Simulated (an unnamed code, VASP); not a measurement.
# One calculation of HgTe, two programs

```xyz
6
Lattice="4.5128 0.0000 0.0000 -2.2564 3.9082 0.0000 0.0000 0.0000 10.1566" Properties=species:S:1:pos:R:3 pbc="T T T"
Hg    0.8026    1.3901    0.0000
Hg   -1.4538    2.5181    6.7710
Hg    2.9077    0.0000    3.3855
Te    1.0350    1.7927    5.0783
Te   -1.2214    2.1155    1.6928
Te    2.4427    0.0000    8.4638
```

Alike in both runs: functional PBEsol; k mesh 6 × 6 × 4; occupations gaussian, width 0.02 eV; no spin polarisation.

The unnamed code relaxed the structure, and its values are those at the end. VASP's run is a single point on that final structure, the one shown.

|  | VASP | unnamed code |
| --- | --- | --- |
| version | VASP 6.6.1 | unnamed code |
| potentials or method | VASP PAW PBE potentials, release 64 (Hg, Te), cutoff 520 eV | scalar-relativistic, plane waves, PAW |
| valence electrons in the cell | 54 | 108 |

```csv
,VASP,unnamed code,unnamed code less VASP
gap on the k mesh at the Fermi level (eV),0.34,0.35,+0.015
least direct gap on the mesh (eV),0.55,0.57,+0.017
pressure (GPa),0.2,0.0,-0.19
rms of the force components (eV/Å),0.014,0.000,-0.0140
```

VASP's potentials were made for PBE, not for PBEsol. VASP's potentials hold 54 valence electrons a cell and the unnamed code's 108, so a difference there can come from the potentials and not from the codes.

Spin-orbit coupling is off throughout.

Run times:

- unnamed code: 176 s of wall time on 1 thread of a virtual AMD Turin (Zen 5), started by `dft run input.yaml --threads 1 --pin off --max-ram 2560MiB --backend cpu --events-out ev --progress --plain --runs-dir out`.

Each run was timed once on a host shared with other jobs, which can slow it. The unnamed code's time covers its whole relaxation, of 8 steps. The unnamed code was a development build. These times show the scale of the cost.
